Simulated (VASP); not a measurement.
# V (Im-3m) in VASP: single point with r2SCAN+U

Aim: the single point of V with r2SCAN+U.

All numbers are computed with VASP 6.6.1; they aren't measurements. Logs are shortened: lines on timing, memory, paths and dates and some standing lists are left out, and cuts for length are marked.

**1. The cell of the first run**

It takes space group Im-3m (No. 229, cubic). Conventional cell: a = 3.014 Å, b = 3.014 Å, c = 3.014 Å, α = 90.00°, β = 90.00°, γ = 90.00°. Within 3.4 Å of V (site symmetry m-3m) lie 14 V at 2.61 to 3.01 Å.

**2. Single point, r2SCAN+U**

Input file POSCAR:

```
V
1.0
   -1.5068500000      1.5068500000      1.5068500000
    1.5068500000     -1.5068500000      1.5068500000
    1.5068500000      1.5068500000     -1.5068500000
V
1
Direct
    0.0000000000      0.0000000000      0.0000000000
```

Input file INCAR.step1:

```
SYSTEM = V
  ALGO = Normal
  EDIFF = 1E-5
  ENCUT = 550
  GGA = PE
  GGA_COMPAT = .False.
  ISMEAR = 0
  LASPH = .True.
  LCHARG = .False.
  LDAU = .True.
  LDAUJ = 0
  LDAUL = 2
  LDAUTYPE = 2
  LDAUU = 4.07
  LMAXMIX = 4
  LREAL = .False.
  LWAVE = .True.
  NBANDS = 12
  NELM = 200
  PREC = Accurate
  SIGMA = 0.0276
```

Input file INCAR.step2:

```
SYSTEM = V
  ALGO = Normal
  EDIFF = 1E-6
  ENCUT = 550
  GGA_COMPAT = .False.
  ISIF = 2
  ISMEAR = 0
  ISTART = 1
  LASPH = .True.
  LCHARG = .False.
  LDAU = .True.
  LDAUJ = 0
  LDAUL = 2
  LDAUPRINT = 1
  LDAUTYPE = 2
  LDAUU = 4.07
  LMAXMIX = 4
  LMIXTAU = .True.
  LREAL = .False.
  LWAVE = .False.
  METAGGA = R2SCAN
  NBANDS = 12
  NELM = 200
  PREC = Accurate
  SIGMA = 0.0276
```

Input file KPOINTS:

```
k-points
0
Gamma
  16 16 16
  0 0 0
```

Potentials or basis: VASP PAW PBE potentials, release 64 (V_sv).

On the command line:

```console
> cat potpaw_PBE.64/V_sv/POTCAR > POTCAR
> cp INCAR.step1 INCAR
> mpirun -np 1 vasp_std > vasp.out
> cp INCAR.step2 INCAR
> mpirun -np 1 vasp_std > vasp.out
```

OUTCAR:

```text
SYSTEM = V
   EDIFF = 1E-6
   ENCUT = 550
   ISIF = 2
   ISMEAR = 0
   ISTART = 1
   LASPH = .True.
   LREAL = .False.
   METAGGA = R2SCAN
   NELM = 200
   PREC = Accurate

 ion  position               nearest neighbor table
   1  0.000  0.000  0.000-

  LATTYP: Found a body centered cubic cell.
 ALAT       =     3.0137000000

  Lattice vectors:

 A1 = (  -1.5068500000,   1.5068500000,   1.5068500000)
 A2 = (   1.5068500000,  -1.5068500000,   1.5068500000)
 A3 = (   1.5068500000,   1.5068500000,  -1.5068500000)

Analysis of symmetry for initial positions (statically):
=====================================================================
 Subroutine PRICEL returns:
 Original cell was already a primitive cell.

 Routine SETGRP: Setting up the symmetry group for a
 body centered cubic supercell.

 Subroutine GETGRP returns: Found 48 space group operations
 (whereof 48 operations were pure point group operations)
 out of a pool of 48 trial point group operations.

The static configuration has the point symmetry O_h .

Analysis of symmetry for dynamics (positions and initial velocities):
=====================================================================
 Subroutine PRICEL returns:
 Original cell was already a primitive cell.

 Routine SETGRP: Setting up the symmetry group for a
 body centered cubic supercell.

 Subroutine GETGRP returns: Found 48 space group operations
 (whereof 48 operations were pure point group operations)
 out of a pool of 48 trial point group operations.

The dynamic configuration has the point symmetry O_h .

 Subroutine INISYM returns: Found 48 space group operations
 (whereof 48 operations are pure point group operations),
 and found     1 'primitive' translations

----------------------------------------------------------------------------------------

                                     Primitive cell

  volume of cell :      13.6858
[... 147 lines left out ...]
  0.0000  0.0000 -0.0000 -0.0000  0.2206

 occupancies and eigenvectors

  o =  0.2206  v =  0.0000  0.0000 -1.0000 -0.0000 -0.0080  0.0000  0.0000  0.0000  0.0000  0.0000      0.0000  0.0000  0.0000  0.0000  0.0000  0.0000  0.0000  0.0000  0.0000  0.0000
  o =  0.2206  v =  0.0000  0.0000  0.0000  0.0000  0.0000  0.0000  0.0000 -1.0000 -0.0000 -0.0080      0.0000  0.0000  0.0000  0.0000  0.0000  0.0000  0.0000  0.0000  0.0000  0.0000
  o =  0.2206  v =  0.0000 -0.0000 -0.0080 -0.0000  1.0000  0.0000  0.0000  0.0000  0.0000  0.0000      0.0000  0.0000  0.0000  0.0000  0.0000  0.0000  0.0000  0.0000  0.0000  0.0000
  o =  0.2206  v =  0.0000  0.0000  0.0000  0.0000  0.0000  0.0000 -0.0000 -0.0080 -0.0000  1.0000      0.0000  0.0000  0.0000  0.0000  0.0000  0.0000  0.0000  0.0000  0.0000  0.0000
  o =  0.3432  v =  0.0000  0.0000  0.0000  0.0000  0.0000  1.0000  0.0000  0.0000  0.0000  0.0000      0.0000  0.0000  0.0000  0.0000  0.0000  0.0000  0.0000  0.0000  0.0000  0.0000
  o =  0.3432  v =  1.0000  0.0000  0.0000  0.0000  0.0000  0.0000  0.0000  0.0000  0.0000  0.0000      0.0000  0.0000  0.0000  0.0000  0.0000  0.0000  0.0000  0.0000  0.0000  0.0000
  o =  0.3432  v =  0.0000  0.0327  0.0000 -0.9995 -0.0000  0.0000  0.0000  0.0000  0.0000  0.0000      0.0000  0.0000  0.0000  0.0000  0.0000  0.0000  0.0000  0.0000  0.0000  0.0000
  o =  0.3432  v =  0.0000  0.0000  0.0000  0.0000  0.0000  0.0000  0.0327  0.0000 -0.9995 -0.0000      0.0000  0.0000  0.0000  0.0000  0.0000  0.0000  0.0000  0.0000  0.0000  0.0000
  o =  0.3432  v =  0.0000  0.0000  0.0000  0.0000  0.0000  0.0000  0.9995 -0.0000  0.0327  0.0000      0.0000  0.0000  0.0000  0.0000  0.0000  0.0000  0.0000  0.0000  0.0000  0.0000
  o =  0.3432  v =  0.0000  0.9995 -0.0000  0.0327  0.0000  0.0000  0.0000  0.0000  0.0000  0.0000      0.0000  0.0000  0.0000  0.0000  0.0000  0.0000  0.0000  0.0000  0.0000  0.0000

 number of electron      12.9999992 magnetization

 Free energy of the ion-electron system (eV)
  ---------------------------------------------------
  ext. energy  EPLUGINS =         0.00000000
  ---------------------------------------------------
  free energy    TOTEN  =        -9.90199639 eV

  energy without entropy =       -9.90146089  energy(sigma->0) =       -9.90172864

 E-fermi :   9.7991     XC(G=0): -14.0275

 val. band max:        9.7960784186   @ k =   0.5000   0.5000   0.1875
 cond. band min:       9.8324350565   @ k =   0.2500   0.0000   0.0000
 fundamental gap:      0.0363566379
 Fermi energy:         9.7990727620

 k-point     1 :       0.0000    0.0000    0.0000
  band No.  band energies     occupation
      1     -57.2130      2.00000
      2     -29.3698      2.00000
      3     -29.3698      2.00000
      4     -29.3698      2.00000
      5       2.4022      2.00000
      6      10.2935      0.00000
      7      10.2935      0.00000
      8      10.2935      0.00000
      9      12.9511      0.00000
     10      12.9511      0.00000
     11      30.5953      0.00000
     12      30.5953      0.00000
[... 331 lines left out ...]
 k-point    24 :       0.2500    0.1875    0.0000
  band No.  band energies     occupation
      1     -57.0438      2.00000
      2     -30.0538      2.00000
      3     -29.6458      2.00000
      4     -29.4428      2.00000
      5       6.7221      2.00000
      6       8.9051      2.00000
      7       9.2603      2.00000
      8      12.3847      0.00000
      9      13.2584      0.00000
     10      14.1589      0.00000
     11      23.3494      0.00000
     12      24.6782      0.00000

 [... further k-points ...]

------------------------ aborting loop because EDIFF is reached ----------------------------------------

  FORCE on cell =-STRESS in cart. coord.  units (eV):
  Direction    XX          YY          ZZ          XY          YZ          ZX
  --------------------------------------------------------------------------------------
  -------------------------------------------------------------------------------------
  Total        0.5920191      0.5920191      0.5920191     -0.0000000      0.0000000      0.0000000
  in kB       69.3068615     69.3068615     69.3068615     -0.0000000      0.0000000      0.0000000
  external PRESSURE =      69.3068615 kB  Pullay stress =       0.0000000 kB

 VOLUME and BASIS-vectors are now :
 -----------------------------------------------------------------------------
  energy-cutoff  :      550.00
  volume of cell :       13.69
      direct lattice vectors                 reciprocal lattice vectors
    -1.506850000  1.506850000  1.506850000     0.000000000  0.331818031  0.331818031
     1.506850000 -1.506850000  1.506850000     0.331818031  0.000000000  0.331818031
     1.506850000  1.506850000 -1.506850000     0.331818031  0.331818031  0.000000000

 POSITION                                       TOTAL-FORCE (eV/Angst)
 -----------------------------------------------------------------------------------
      0.00000      0.00000      0.00000         0.000000      0.000000      0.000000
 -----------------------------------------------------------------------------------
    total drift:                                0.000000     -0.000000     -0.000000

  FREE ENERGIE OF THE ION-ELECTRON SYSTEM (eV)
  ---------------------------------------------------
  free  energy   TOTEN  =        -9.9019963882 eV

  energy  without entropy=       -9.9014608908  energy(sigma->0) =       -9.90172864
```

OSZICAR.step1:

```text
N       E                     dE             d eps       ncg     rms          rms(c)
DAV:   1     0.996828710328E+02    0.99683E+02   -0.72549E+03  3480   0.123E+03
DAV:   2    -0.504224264542E+01   -0.10473E+03   -0.10170E+03  3532   0.340E+02
DAV:   3    -0.639474991677E+01   -0.13525E+01   -0.13492E+01  3892   0.452E+01
DAV:   4    -0.640200562822E+01   -0.72557E-02   -0.72556E-02  3712   0.351E+00
DAV:   5    -0.640209797793E+01   -0.92350E-04   -0.92350E-04  3868   0.374E-01    0.179E+01
DAV:   6    -0.473707694229E+01    0.16650E+01   -0.37757E+00  3592   0.322E+01    0.147E+00
DAV:   7    -0.472114965197E+01    0.15927E-01   -0.39745E-02  3680   0.219E+00    0.854E-01
DAV:   8    -0.472191354489E+01   -0.76389E-03   -0.26972E-02  3760   0.133E+00    0.214E-01
DAV:   9    -0.472431436374E+01   -0.24008E-02   -0.31218E-03  3648   0.442E-01    0.138E-01
DAV:  10    -0.472541148819E+01   -0.10971E-02   -0.39856E-03  3864   0.230E-01    0.288E-02
DAV:  11    -0.472543004034E+01   -0.18552E-04   -0.25768E-05  3412   0.474E-02    0.176E-02
DAV:  12    -0.472543863056E+01   -0.85902E-05   -0.15816E-06  1772   0.156E-02
   1 F= -.47254386E+01 E0= -.47251520E+01  d E =-.573280E-03
```

Run time: 78 s. Hardware: 1 thread of Intel Xeon (Emerald Rapids), shared host; peak memory 0.14 GiB.

What came out:

* Free energy: -9.9020 eV
* Pressure: 6.9 GPa
* Band gap on the k mesh: zero (an odd number of electrons rules out a gap without spin polarisation)

Levels at points of the mesh, in eV from the Fermi level:
```
           k point  band 5  band 6  band 7  band 8  band 9  band 10
(0.00, 0.00, 0.00)   -7.40    0.49    0.49    0.49    3.15     3.15
(0.50, 0.00, 0.00)   -3.25   -1.10    1.07    2.96    3.53     4.19
(0.50, 0.50, 0.50)   -2.61   -2.61    3.80    3.80    3.80    10.06
```

Eigenvalues of the final occupation matrices:
```csv
site,spin,trace,eigenvalues
site 1 d,1,1.47,0.22 0.22 0.34 0.34 0.34
site 1 d,2,1.47,0.22 0.22 0.34 0.34 0.34
```

Caveat: the cell stands under pressure; the PAW data sets were made with another functional, which shifts forces and pressure a little; U without spin polarisation on a metal has little footing; the U is typed as a test and isn't derived for this compound.

The gap in the log of VASP goes by the Fermi energy; the results here count the filled bands.